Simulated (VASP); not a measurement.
Crystal: CaO.

```
Ca O
1.0
     3.98103    0.00000    0.00000
    -1.99051    3.44767    0.00000
     0.00000    0.00000    4.77012
Ca O
2 2
Cartesian
  0.0000 2.2984 1.1925
  1.9905 1.1492 3.5776
  1.9905 1.1492 1.1925
  0.0000 2.2984 3.5776
```

Base run:

| Property | Result |
| --- | --- |
| Program | VASP 6.6.1 |
| Functional | PBE0 |
| Potentials or basis | VASP PAW PBE potentials, release 64 (Ca_sv, O) |
| Cutoff | 520 eV |
| k mesh | 6 × 6 × 4 |
| Occupations | gaussian, width 0.01 eV |
| Spin | no spin polarisation |

Its results: band gap on the k mesh 5.27 eV; pressure 0.7 GPa.

**Question.** The run is repeated on the same cell with these changes: functional from PBE0 to HSE06; further incar settings from ALGO = Normal; EDIFF = 1e-06; NBANDS = 24 to ALGO = Normal; EDIFF = 1e-07; NBANDS = 24. What comes out?

**Answer.** Band gap on the k mesh 4.56 eV; pressure 0.8 GPa.

Caveats: the PAW data sets were made with another functional, which shifts forces and pressure a little.

Wall time of the runs with 4 atoms in the input: PBE0 single point, 41 min; HSE06 single point, 57 min. They ran on 4 MPI ranks of Intel Xeon Platinum 8488C (Sapphire Rapids). The times give a sense of scale, and aren't a controlled comparison. The hosts were shared, so the times are rough.
